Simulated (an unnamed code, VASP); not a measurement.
Ni in VASP and in the unnamed code

```
Ni
1.0
     2.42189    0.00000    0.00000
    -1.21095    2.09742    0.00000
     0.00000    0.00000   25.88730
Ni
6
Direct
  0.16667 0.33333 0.31003
  0.50000 0.00000 0.38544
  0.83333 0.66667 0.46179
  0.16667 0.33333 0.53821
  0.50000 0.00000 0.61456
  0.83333 0.66667 0.68997
```

Alike in both runs: functional LDA; k mesh 19 × 19 × 1; occupations fermi-dirac, width 0.1 eV; collinear spin.

The unnamed code relaxed the structure, and its values are those at the end. VASP's run is a single point on that final structure, the one shown.

|  | VASP | unnamed code |
| --- | --- | --- |
| version | VASP 6.6.1 | unnamed code |
| potentials or method | VASP PAW LDA potentials, release 64 (Ni) | PAW with the unnamed code's default frozen-core files, scalar-relativistic |
| plane-wave cutoff (eV) | 520 | 420 |
| valence electrons in the cell | 60 | 108 |

|  | VASP | unnamed code | unnamed code less VASP |
| --- | --- | --- | --- |
| net moment per atom (μB) | 0.58 | 0.60 | +0.022 |
| size of the moment on the site where the two differ most (μB) | 0.59 | 0.64 | +0.050 |

LDA's correlation is that of Perdew and Zunger in VASP and of Perdew and Wang (1992) in the unnamed code. Site moments also hang on the region over which each program counts them. VASP's potentials hold 60 valence electrons a cell and the unnamed code's 108, so a difference there can come from the potentials and not from the codes. The unnamed code's warnings: stress scf threshold loose, xc potential rough in thin density.

Time and hardware:

- unnamed code: 263 s of wall time on 3 threads of an Arm Neoverse V1, started by `dft run input.yaml --threads 3 --pin off --max-ram 9216MiB --backend cpu --events-out ev --progress --plain --runs-dir out`.

Each time is that of a single run on a shared host, so it is rough. The unnamed code's time covers its whole relaxation, of 4 steps. The unnamed code was a development build. These times show the scale of the cost.
